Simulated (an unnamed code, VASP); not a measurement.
# One calculation of Ir, two programs

```
Ir
1.0
     0.00000    1.92696    1.92696
     1.92696    0.00000    1.92696
     1.92696    1.92696    0.00000
Ir
1
Direct
  0.00000 0.00000 0.00000
```

Alike in both runs: task single point; functional PBE; k mesh 8 × 8 × 8; occupations gaussian, width 0.1 eV; no spin polarisation.

|  | VASP | unnamed code |
| --- | --- | --- |
| version | VASP 6.6.1 | unnamed code |
| potentials or method | VASP PAW PBE potentials, release 64 (Ir) | scalar-relativistic, plane waves, PAW |
| plane-wave cutoff (eV) | 500 | 420 |
| valence electrons in the cell | 9 | 17 |

|  | VASP | unnamed code | unnamed code less VASP |
| --- | --- | --- | --- |
| gap on the k mesh at the Fermi level (eV) | none | none | - |
| pressure (GPa) | 6.6 | 6.0 | -0.60 |

A gap of «none» marks a metal or a gap that the smearing closes. With one functional, cell and mesh, what is left measures potentials, basis and numerics. VASP's potentials hold 9 valence electrons a cell and the unnamed code's 17, so a difference there can come from the potentials and not from the codes.

Spin-orbit coupling is off throughout.

Cost of the runs:

- unnamed code: 0.41 s of wall time on 2 threads of an Intel Xeon at 2.3 GHz, started by `dft run input.yaml --threads 2 --pin off --max-ram 6144MiB --backend cpu --events-out ev --progress --plain --runs-dir out`.

Each run was timed once on a shared host, so it is rough. A time includes anything else that the run computed. The unnamed code was a development build.
